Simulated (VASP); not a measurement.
# Rb in VASP: notebook

Runs on Rb. Level: LDA. Tasks: single point.

Everything below comes from runs of VASP 6.6.1. Logs are shortened: lines on timing, memory, paths and dates and some standing lists are left out, and cuts for length are marked.

## Step 1: The cell of the first run

The structure is trigonal, space group R-3m (No. 166). Conventional cell: a = 5.075 Å, b = 5.075 Å, c = 38.067 Å, α = 90.00°, β = 90.00°, γ = 120.00°.

## Step 2: Single point, LDA

Input file INCAR:

```
ALGO = Normal ; EDIFF = 1E-7
ENCUT = 520 ; GGA = CA
ISIF = 2 ; ISMEAR = 0
LASPH = T ; LCHARG = T
LELF = T ; LREAL = F
LVHAR = T ; LWAVE = F
NBANDS = 20 ; NELM = 80
PREC = Accurate ; SIGMA = 0.1
```

Input file KPOINTS:

```
k-points
0
Gamma
  3 3 3
```

Input file POSCAR:

```
Rb
1.0
    2.5376400000      1.4651100000     12.6889000000
   -2.5376400000      1.4651100000     12.6889000000
    0.0000000000     -2.9302100000     12.6889000000
Rb
3
Direct
    0.0000000000      0.0000000000      0.0000000000
    0.7776200000      0.7776200000      0.7776200000
    0.2223800000      0.2223800000      0.2223800000
```

Potentials or basis: VASP PAW LDA potentials, release 64 (Rb_sv).

Started as:

```bash
> cat potpaw_LDA.64/Rb_sv/POTCAR > POTCAR
> mpirun -np 1 vasp_std > vasp.out
```

OUTCAR:

```text
EDIFF = 1E-7
   ENCUT = 520
   GGA = CA
   ISIF = 2
   ISMEAR = 0
   LASPH = T
   LREAL = F
   NELM = 80
   PREC = Accurate

 ion  position               nearest neighbor table
   1  0.000  0.000  0.000-   2 5.14   3 5.14   2 5.14   2 5.14   3 5.14   3 5.14
   2  0.778  0.778  0.778-   1 5.14   1 5.14   1 5.14   3 5.16   3 5.16   3 5.16
   3  0.222  0.222  0.222-   1 5.14   1 5.14   1 5.14   2 5.16   2 5.16   2 5.16

  LATTYP: Found a trigonal (rhomboedric) cell.
 ALAT       =    13.0228394481
 COS(alpha) =     0.9240585919

  Lattice vectors:

 A1 = (   2.5376400000,   1.4651100000,  12.6889000000)
 A2 = (  -2.5376400000,   1.4651100000,  12.6889000000)
 A3 = (   0.0000000000,  -2.9302100000,  12.6889000000)

Analysis of symmetry for initial positions (statically):
=====================================================================
 Subroutine PRICEL returns:
 Original cell was already a primitive cell.

 Routine SETGRP: Setting up the symmetry group for a
 trigonal (rhombohedral) supercell.

 Subroutine GETGRP returns: Found 12 space group operations
 (whereof 12 operations were pure point group operations)
 out of a pool of 12 trial point group operations.

The static configuration has the point symmetry D_3d.

Analysis of symmetry for dynamics (positions and initial velocities):
=====================================================================
 Subroutine PRICEL returns:
 Original cell was already a primitive cell.

 Routine SETGRP: Setting up the symmetry group for a
 trigonal (rhombohedral) supercell.

 Subroutine GETGRP returns: Found 12 space group operations
 (whereof 12 operations were pure point group operations)
 out of a pool of 12 trial point group operations.

The dynamic configuration has the point symmetry D_3d.

 Subroutine INISYM returns: Found 12 space group operations
 (whereof 12 operations are pure point group operations),
 and found     1 'primitive' translations

----------------------------------------------------------------------------------------

                                     Primitive cell

  volume of cell :     283.0574

  direct lattice vectors                    reciprocal lattice vectors
     2.537640000  1.465110000 12.688900000     0.197033464  0.113757360  0.026269649
    -2.537640000  1.465110000 12.688900000    -0.197033464  0.113757360  0.026269649
     0.000000000 -2.930210000 12.688900000     0.000000000 -0.227514720  0.026269739

  length of vectors
    13.022839448 13.022839448 13.022838164     0.229026237  0.229026237  0.229026302

  position of ions in fractional coordinates (direct lattice)
     0.000000000  0.000000000  0.000000000
     0.777620000  0.777620000  0.777620000
     0.222380000  0.222380000  0.222380000

  ion indices of the primitive-cell ions
   primitive index   ion index
                 1           1
                 2           2
                 3           3

----------------------------------------------------------------------------------------

 KPOINTS: k-points

Automatic generation of k-mesh.
 Grid dimensions read from file:
 generate k-points for:    3    3    3

 Generating k-lattice:

  Cartesian coordinates                     Fractional coordinates (reciprocal lattice)
     0.065677821  0.037919120  0.008756550     0.333333333 -0.000000000 -0.000000000
    -0.065677821  0.037919120  0.008756550    -0.000000000  0.333333333 -0.000000000
     0.000000000 -0.075838240  0.008756580     0.000000000  0.000000000  0.333333333

  Length of vectors
     0.076342079  0.076342079  0.076342101

  Shift w.r.t. Gamma in fractional coordinates (k-lattice)
     0.000000000  0.000000000  0.000000000

 Subroutine IBZKPT returns following result:
 ===========================================

 Found      6 irreducible k-points:

 Following reciprocal coordinates:
            Coordinates               Weight
  0.000000  0.000000  0.000000      1.000000
  0.333333 -0.000000  0.000000      6.000000
  0.333333  0.333333  0.000000      6.000000
 -0.333333  0.333333  0.000000      6.000000
  0.333333  0.333333  0.333333      2.000000
 -0.333333  0.333333  0.333333      6.000000
   k-points           NKPTS =      6   k-points in BZ     NKDIM =      6   number of bands    NBANDS=     20
   number of dos      NEDOS =    301   number of ions     NIONS =      3
   total plane-waves  NPLWV = 941192
   dimension x,y,z NGX =    98 NGY =   98 NGZ =   98
   dimension x,y,z NGXF=   196 NGYF=  196 NGZF=  196
   ions per type =               3
   NGX,Y,Z   is equivalent  to a cutoff of  12.51, 12.51, 12.51 a.u.
   NGXF,Y,Z  is equivalent  to a cutoff of  25.02, 25.02, 25.02 a.u.
 SYSTEM =  unknown system
   PREC   = accura    normal or accurate (medium, high low for compatibility)
   ISTART =      0    job   : 0-new  1-cont  2-samecut
   ICHARG =      2    charge: 1-file 2-atom 10-const
   ISPIN  =      1    spin polarized calculation?
   LNONCOLLINEAR =      F non collinear calculations
   LSORBIT =      F    spin-orbit coupling
   LASPH  =      T    aspherical Exc in radial PAW
   ENCUT  =  520.0 eV  38.22 Ry    6.18 a.u.  24.21 24.21 24.21*2*pi/ulx,y,z
   NELM   =     80;   NELMIN=  2; NELMDL= -5     # of ELM steps
   EDIFF  = 0.1E-06   stopping-criterion for ELM
   LREAL  =      F    real-space projection
   EDIFFG = 0.1E-05   stopping-criterion for IOM
   NSW    =      0    number of steps for IOM
   IBRION =     -1    ionic relax: 0-MD 1-quasi-New 2-CG
   NFREE  =      0    steps in history (QN), initial steepest desc. (CG)
   ISIF   =      2    stress and relaxation
   ISYM   =      2    0-nonsym 1-usesym 2-fastsym
   POTIM  = 0.5000    time-step for ionic-motion
   TEBEG  =    0.0;   TEEND  =   0.0 temperature during run
   PSTRESS=    0.0 pullay stress
   NELECT =      27.0000    total number of electrons
   NUPDOWN=      -1.0000    fix difference up-down
   EMIN   =  10.00;   EMAX   =-10.00  energy-range for DOS
   EFERMI =   0.00;   METHOD = LEGACY
   ISMEAR =     0;   SIGMA  =   0.10  broadening in eV -4-tet -1-fermi 0-gaus
   EFERMI_NEDOS =   21; number of points for ismear=-14 and -15
   IALGO  =     38    algorithm
   IMIX   =      4    mixing-type and parameters
     AMIX     =   0.40;   BMIX     =  1.00
     AMIX_MAG =   1.60;   BMIX_MAG =  1.00
  volume/ion in A,a.u.               =      94.35       636.72
  Fermi-wavevector in a.u.,A,eV,Ry     =   0.748005  1.413525  7.612619  0.559512
  Thomas-Fermi vector in A             =   1.844192
   LORBIT       =      0    0 simple, 1 ext, 2 COOP (PROOUT), +10 PAW based schemes
   GGA     = CA    functional components
   LHFCALC =     F    Hartree Fock is set to
   AEXX    =    0.0000 exact exchange contribution
   IVDW    =     0    specifies the selected vdW correction
   LEPSILON=     F    determine dielectric tensor
   LRPA    =     F    only Hartree local field effects (RPA)
 non-spin polarized calculation
 Gauss-broadening in eV      SIGMA  =   0.10
  energy-cutoff  :      520.00
  volume of cell :      283.06
 maximum number of plane-waves:      7638
 NGX is ok and might be reduce to    98

 number of electron      27.0000000 magnetization

 Free energy of the ion-electron system (eV)
  ---------------------------------------------------
  ext. energy  EPLUGINS =         0.00000000
  ---------------------------------------------------
  free energy    TOTEN  =        -3.24105595 eV

  energy without entropy =       -3.22367502  energy(sigma->0) =       -3.23236548

 E-fermi :  -0.4389     XC(G=0):  -5.5847

 val. band max:       -0.4478972425   @ k =   0.3333   0.3333   0.3333
 cond. band min:      -0.4231626630   @ k =   0.3333  -0.0000   0.0000
 fundamental gap:      0.0247345795
 Fermi energy:        -0.4388772543

 k-point     1 :       0.0000    0.0000    0.0000
  band No.  band energies     occupation
      1     -29.0988      2.00000
      2     -29.0967      2.00000
      3     -29.0964      2.00000
      4     -13.2656      2.00000
      5     -13.2646      2.00000
      6     -13.2109      2.00000
[... 12 lines left out ...]
     19       3.1030      0.00000
     20       3.1502      0.00000

 k-point     2 :       0.3333   -0.0000    0.0000
  band No.  band energies     occupation
      1     -29.0964      2.00000
      2     -29.0953      2.00000
      3     -29.0949      2.00000
      4     -13.2733      2.00000
      5     -13.2700      2.00000
      6     -13.2596      2.00000
[... 12 lines left out ...]
     19       1.7356      0.00000
     20       2.1863      0.00000

 k-point     3 :       0.3333    0.3333    0.0000
  band No.  band energies     occupation
      1     -29.0964      2.00000
      2     -29.0955      2.00000
      3     -29.0947      2.00000
      4     -13.2736      2.00000
      5     -13.2702      2.00000
      6     -13.2589      2.00000
[... 12 lines left out ...]
     19       2.0067      0.00000
     20       2.3076      0.00000

 k-point     4 :      -0.3333    0.3333    0.0000
  band No.  band energies     occupation
      1     -29.0950      2.00000
      2     -29.0944      2.00000
      3     -29.0944      2.00000
      4     -13.2691      2.00000
      5     -13.2679      2.00000
      6     -13.2622      2.00000
[... 12 lines left out ...]
     19       1.2156      0.00000
     20       1.5635      0.00000

 k-point     5 :       0.3333    0.3333    0.3333
  band No.  band energies     occupation
      1     -29.0985      2.00000
      2     -29.0975      2.00000
      3     -29.0959      2.00000
      4     -13.2826      2.00000
      5     -13.2380      2.00000
      6     -13.2137      2.00000
[... 12 lines left out ...]
     19       3.0939      0.00000
     20       3.0957      0.00000

 k-point     6 :      -0.3333    0.3333    0.3333
  band No.  band energies     occupation
      1     -29.0962      2.00000
      2     -29.0957      2.00000
      3     -29.0947      2.00000
      4     -13.2688      2.00000
      5     -13.2674      2.00000
      6     -13.2601      2.00000
[... 12 lines left out ...]
     19       1.8591      0.00000
     20       2.2219      0.00000

------------------------ aborting loop because EDIFF is reached ----------------------------------------

  FORCE on cell =-STRESS in cart. coord.  units (eV):
  Direction    XX          YY          ZZ          XY          YZ          ZX
  --------------------------------------------------------------------------------------
  -------------------------------------------------------------------------------------
  Total       -0.8367265     -0.8367259     -1.1362376      0.0000000     -0.0000003     -0.0000000
  in kB       -4.7360862     -4.7360832     -6.4313963      0.0000000     -0.0000017     -0.0000000
  external PRESSURE =      -5.3011886 kB  Pullay stress =       0.0000000 kB

 VOLUME and BASIS-vectors are now :
 -----------------------------------------------------------------------------
  energy-cutoff  :      520.00
  volume of cell :      283.06
      direct lattice vectors                 reciprocal lattice vectors
     2.537640000  1.465110000 12.688900000     0.197033464  0.113757360  0.026269649
    -2.537640000  1.465110000 12.688900000    -0.197033464  0.113757360  0.026269649
     0.000000000 -2.930210000 12.688900000     0.000000000 -0.227514720  0.026269739

 POSITION                                       TOTAL-FORCE (eV/Angst)
 -----------------------------------------------------------------------------------
      0.00000      0.00000      0.00000         0.000000      0.000000      0.000000
      0.00000      0.00001     29.60143         0.000000      0.000000      0.002428
      0.00000      0.00000      8.46527         0.000000     -0.000000     -0.002428
 -----------------------------------------------------------------------------------
    total drift:                               -0.000000      0.000000     -0.000000

  FREE ENERGIE OF THE ION-ELECTRON SYSTEM (eV)
  ---------------------------------------------------
  free  energy   TOTEN  =        -3.2410559470 eV

  energy  without entropy=       -3.2236750199  energy(sigma->0) =       -3.23236548
```

Run time: 4.3 min. Hardware: 1 thread of Intel Xeon Platinum 8259CL at 2.50GHz (Skylake/Cascade Lake), shared host; peak memory 0.91 GiB.

Results:

| Quantity | Value |
| --- | --- |
| Free energy | -3.2411 eV |
| Pressure | -0.5 GPa |
| Band gap on the k mesh | zero (an odd number of electrons rules out a gap without spin polarisation) |

Forces on the atoms (eV/Å):
```
Rb   0.000  0.000  0.000
Rb   0.000  0.000  0.002
Rb   0.000  0.000 -0.002
```

Stress tensor (GPa, compression positive):
```
-0.47  0.00  0.00
 0.00 -0.47  0.00
 0.00  0.00 -0.64
```

Caveat: the k points lie up to 0.48 Å⁻¹ apart, too coarse for converged energies and pressures of a metal.

## Step 3: Single point, LDA

Input file INCAR:

```
SYSTEM = Rb
ALGO     = Normal         ! electronic algorithm
EDIFF    = 1E-6           ! SCF threshold, eV
ENCUT    = 520            ! plane-wave cutoff, eV
GGA      = CA             ! functional
ISIF     = 2              ! what is computed and relaxed
ISMEAR   = 0              ! smearing method
LASPH    = .True.         ! aspherical terms in the spheres
LCHARG   = .True.         ! write CHGCAR
LELF     = .True.         ! ELF
LREAL    = .False.        ! projectors in reciprocal space
LVHAR    = .True.       
LWAVE    = .False.        ! write WAVECAR
NBANDS   = 20             ! bands
NELM     = 100            ! most SCF steps
PREC     = Accurate       ! precision mode
SIGMA    = 0.1            ! smearing width, eV
```

Input file KPOINTS:

```
k-points
0
Gamma
  3 3 3
  0 0 0
```

POSCAR: that of step 2 with these lines changed.

```diff
@@ -8,3 +8,3 @@
 Direct
-    0.0000000000      0.0000000000      0.0000000000
+    0.0028439340      0.0028439340     -0.0056878680
     0.7776200000      0.7776200000      0.7776200000
```

Potentials or basis: VASP PAW LDA potentials, release 64 (Rb_sv).

Started as:

```bash
> cat potpaw_LDA.64/Rb_sv/POTCAR > POTCAR
> mpirun -np 1 vasp_std > vasp.out
```

OUTCAR:

```text
SYSTEM = Rb
   EDIFF = 1E-6
   ENCUT = 520
   GGA = CA
   ISIF = 2
   ISMEAR = 0
   LASPH = .True.
   LREAL = .False.
   NELM = 100
   PREC = Accurate

 ion  position               nearest neighbor table
   1  0.003  0.003  0.994-   3 5.13   2 5.13   2 5.13   3 5.15   3 5.15   2 5.15
   2  0.778  0.778  0.778-   1 5.13   1 5.13   1 5.15   3 5.16   3 5.16   3 5.16
   3  0.222  0.222  0.222-   1 5.13   1 5.15   1 5.15   2 5.16   2 5.16   2 5.16

  LATTYP: Found a trigonal (rhomboedric) cell.
 ALAT       =    13.0228394481
[... 408 lines left out ...]

  FORCE on cell =-STRESS in cart. coord.  units (eV):
  Direction    XX          YY          ZZ          XY          YZ          ZX
  --------------------------------------------------------------------------------------
  -------------------------------------------------------------------------------------
  Total       -0.8331531     -0.8331787     -1.1326822      0.0000000     -0.0000798      0.0000000
  in kB       -4.7158604     -4.7160052     -6.4112718      0.0000000     -0.0004519      0.0000000
  external PRESSURE =      -5.2810458 kB  Pullay stress =       0.0000000 kB

 VOLUME and BASIS-vectors are now :
 -----------------------------------------------------------------------------
  energy-cutoff  :      520.00
  volume of cell :      283.06
      direct lattice vectors                 reciprocal lattice vectors
     2.537640000  1.465110000 12.688900000     0.197033464  0.113757360  0.026269649
    -2.537640000  1.465110000 12.688900000    -0.197033464  0.113757360  0.026269649
     0.000000000 -2.930210000 12.688900000     0.000000000 -0.227514720  0.026269739

 POSITION                                       TOTAL-FORCE (eV/Angst)
 -----------------------------------------------------------------------------------
      0.00000     -2.90521     12.68890         0.000000     -0.001144      0.000010
      0.00000      0.00001     29.60143         0.000000      0.000558      0.002470
      0.00000      0.00000      8.46527         0.000000      0.000587     -0.002480
 -----------------------------------------------------------------------------------
    total drift:                                0.000000     -0.000004      0.000003

  FREE ENERGIE OF THE ION-ELECTRON SYSTEM (eV)
  ---------------------------------------------------
  free  energy   TOTEN  =        -3.2410419136 eV

  energy  without entropy=       -3.2236611419  energy(sigma->0) =       -3.23235153
```

OSZICAR:

```text
N       E                     dE             d eps       ncg     rms          rms(c)
DAV:   1     0.186275859476E+03    0.18628E+03   -0.99989E+03   408   0.102E+03
DAV:   2     0.170442165178E+02   -0.16923E+03   -0.16679E+03   504   0.209E+02
DAV:   3    -0.259515944788E+01   -0.19639E+02   -0.19585E+02   632   0.676E+01
DAV:   4    -0.322358591926E+01   -0.62843E+00   -0.62764E+00   560   0.127E+01
DAV:   5    -0.324225006759E+01   -0.18664E-01   -0.18663E-01   584   0.175E+00    0.186E+00
DAV:   6    -0.324086428715E+01    0.13858E-02   -0.68727E-03   572   0.446E-01    0.111E+00
DAV:   7    -0.324088288927E+01   -0.18602E-04   -0.71681E-03   472   0.416E-01    0.757E-02
DAV:   8    -0.324102316869E+01   -0.14028E-03   -0.59079E-04   552   0.135E-01    0.205E-02
DAV:   9    -0.324103781969E+01   -0.14651E-04   -0.14632E-05   580   0.233E-02    0.115E-02
DAV:  10    -0.324104180287E+01   -0.39832E-05   -0.13461E-05   472   0.187E-02    0.366E-03
DAV:  11    -0.324104191356E+01   -0.11069E-06   -0.71234E-07   384   0.445E-03
   1 F= -.32410419E+01 E0= -.32323515E+01  d E =-.173808E-01
```

Wall time 5.2 min (1 thread of Intel Xeon Platinum 8488C (Sapphire Rapids), shared host); peak memory 0.92 GiB.

Results:

```
Free energy            : -3.2410 eV
Pressure               : -0.5 GPa
Band gap on the k mesh : zero (an odd number of electrons rules out a gap without spin polarisation)
```

Forces on the atoms (eV/Å):
```
Rb   0.000 -0.001  0.000
Rb   0.000  0.001  0.002
Rb   0.000  0.001 -0.002
```

Stress tensor (GPa, compression positive):
```
-0.47  0.00  0.00
 0.00 -0.47  0.00
 0.00  0.00 -0.64
```

Caveat: the k points lie up to 0.48 Å⁻¹ apart, too coarse for converged energies and pressures of a metal.

The gap in the log of VASP goes by the Fermi energy; the results here count the filled bands.